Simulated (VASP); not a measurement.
Here is a VASP 6.6.1 calculation.

INCAR

```
SYSTEM = Sc
PREC = Accurate
ENCUT = 500
EDIFF = 1E-6
ISMEAR = -1
SIGMA = 0.1
LREAL = .False.
LASPH = .True.
NELM = 120
ALGO = Normal
ISIF = 2
LWAVE = .False.
LCHARG = .True.
GGA = PS
LELF = .True.
LVHAR = .True.
NBANDS = 18
GGA_COMPAT = .False.
```

File KPOINTS:

```
Automatic mesh
0
Gamma
  11 11 11
  0 0 0
```

POSCAR

```
Sc
1.0
    0.0000000000      2.7345629317      2.7345629317
    2.7345629317      0.0000000000      2.7345629317
    2.7345629317      2.7345629317      0.0000000000
Sc
2
Direct
   -0.1250000000     -0.1250000000     -0.1250000000
    0.1250000000      0.1250000000      0.1250000000
```

Potentials or basis: VASP PAW PBE potentials, release 64 (Sc_sv).

The run is started by

```bash
$ cat potpaw_PBE.64/Sc_sv/POTCAR > POTCAR
$ mpirun -np 1 vasp_std > vasp.out
```

Task: What does it give for the pressure?

Result: 6.4 GPa.

Task: Predict the band gap on the k mesh.

Result: Zero (bands 11 and 12 overlap by 1.20 eV).

Caveat: the cell stands under pressure; the PAW data sets were made with another functional, which shifts forces and pressure a little.

Run time: the PBEsol single point behind this (2 atoms in its input) needed 34 s of wall time on one MPI rank of Intel Xeon 8481C. The host was shared, so the time is rough.
